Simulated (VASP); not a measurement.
Input of a VASP 6.6.1 run:

INCAR

```
SYSTEM = BN
PREC = Accurate
ENCUT = 520
EDIFF = 1E-6
ISMEAR = 0
SIGMA = 0.05
LREAL = .False.
LASPH = .True.
NELM = 150
ALGO = Normal
ISIF = 2
LWAVE = .False.
LCHARG = .False.
ISPIN = 2
MAGMOM = 0.5 0.5 0.5 0.5
LORBIT = 11
GGA = PE
NBANDS = 20
```

Contents of KPOINTS:

```
regular mesh
0
Gamma
  1 1 23
  0 0 0
```

File POSCAR:

```
BN
1.0
   10.5000000000      0.0000000000      0.0000000000
    0.0000000000      9.3000000000      0.0000000000
    0.0000000000      0.0000000000      2.8251717357
B N
2 2
Direct
    0.4293707066      0.5000000000      0.0000000000
    0.5706292934      0.5000000000      0.5000000000
    0.4293707066      0.5000000000      0.5000000000
    0.5706292934      0.5000000000      0.0000000000
```

Potentials or basis: VASP PAW PBE potentials, release 64 (B, N).

The run is started by

```sh
$ cat potpaw_PBE.64/B/POTCAR potpaw_PBE.64/N/POTCAR > POTCAR
$ mpirun -np 1 vasp_std > vasp.out
```

Q: Estimate the largest force.

A: 5.977 eV/Å.

Q: What does it give for the net moment?

A: 0.00 μB per cell.

Q: Estimate the band gap on the k mesh.

A: 3.69 eV (least direct gap 3.94 eV).

Forces on the atoms (eV/Å):
```
B    1.290  0.000  0.000
B   -1.290  0.000  0.000
N   -5.977  0.000  0.000
N    5.977  0.000  0.000
```

Cost: the PBE single point behind this (4 atoms in its input) took 2.2 min on one MPI rank of Intel Xeon Platinum 8259CL (Skylake/Cascade Lake). The host was shared, so the time is rough.
